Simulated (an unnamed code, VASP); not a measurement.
# One calculation of K2Cd, two programs

```xyz
6
Lattice="5.7564 0.0000 0.0000 0.0000 7.0257 0.0000 0.0000 0.0000 4.3859" Properties=species:S:1:pos:R:3 pbc="T T T"
K     1.1536    2.6606    0.0000
K     4.6028    4.3650    0.0000
K     4.0318    0.8522    2.1929
K     1.7246    6.1734    2.1929
Cd    0.0000    0.0000    0.0000
Cd    2.8782    3.5128    2.1929
```

Alike in both runs: task single point; functional PBE; k mesh 4 × 4 × 4; occupations gaussian, width 0.1 eV; no spin polarisation.

|  | VASP | unnamed code |
| --- | --- | --- |
| version | VASP 6.6.1 | unnamed code |
| potentials or method | VASP PAW PBE potentials, release 64 (K_sv, Cd) | scalar-relativistic, plane waves, PAW |
| plane-wave cutoff (eV) | 520 | 420 |
| valence electrons in the cell | 60 | 76 |

```csv
,VASP,unnamed code,unnamed code less VASP
gap on the k mesh at the Fermi level (eV),none,none,-
pressure (GPa),14.7,14.5,-0.15
"traceless stress, the component that is largest in VASP (GPa)",0.71,0.70,-0.008
rms of the force components (eV/Å),0.107,0.107,+0.0007
```

Atom by atom the forces differ by 0.002 eV/Å (rms over components). A gap of «none» marks a metal or a gap that the smearing closes. The functional is the same, so the differences come from potentials, cutoffs and numerics. VASP's potentials hold 60 valence electrons a cell and the unnamed code's 76, so a difference there can come from the potentials and not from the codes.

How long it took:

- unnamed code: 9.3 s of wall time on 1 thread of an Arm Neoverse V2, started by `dft run input.yaml --threads 1 --pin off --max-ram 2560MiB --backend cpu --events-out ev --progress --plain --runs-dir out`.

Each time is that of a single run on a shared host, so it is rough. A time includes anything else that the run computed. The unnamed code was a development build. These times show the scale of the cost.
